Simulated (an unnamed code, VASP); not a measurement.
## One calculation of MoS2, two programs

```xyz
3
Lattice="3.1202 0.0000 0.0000 -1.5601 2.7022 0.0000 0.0000 0.0000 30.5725" Properties=species:S:1:pos:R:3 pbc="T T T"
Mo    0.0000    1.8014    9.0000
S     1.5601    0.9007   10.5732
S     1.5601    0.9007    7.4268
```

Change from the starting cell: hydrostatic strain -2.0%.

Alike in both runs: task single point; functional PBE; k mesh 12 × 12 × 1; occupations fermi-dirac, width 0.02 eV; no spin polarisation.

|  | VASP | unnamed code |
| --- | --- | --- |
| version | VASP 6.6.1 | unnamed code |
| potentials or method | VASP PAW PBE potentials, release 64 (Mo_sv, S) | plane waves, PAW |
| plane-wave cutoff (eV) | 520 | 420 |
| valence electrons in the cell | 26 | 26 |

The unnamed code gave:

| Quantity | Value |
| --- | --- |
| gap on the k mesh at the Fermi level (eV) | 1.89 |
| rms of the force components (eV/Å) | 0.104 |

**Question.** Estimate VASP's values.

**Answer.** gap on the k mesh at the Fermi level (eV): 1.89; rms of the force components (eV/Å): 0.098.

Atom by atom the forces differ by 0.006 eV/Å (rms over components).

Time and hardware:

|  | VASP | unnamed code |
| --- | --- | --- |
| wall time | not given | 3.3 s |
| run on | 1 core | 4 threads |
| processor | Intel Xeon Platinum 8488C (Sapphire Rapids) | Arm Neoverse V2 |
| launch command | `mpirun -np 1 vasp_std > vasp.out` | `dft run input.yaml --threads 4 --pin off --max-ram 5529MiB --backend cpu --events-out ev --progress --plain --runs-dir out` |

Each time is that of a single run on a host shared with other jobs, which can slow it. A run may also have computed things that aren't shown. The unnamed code was a development build.
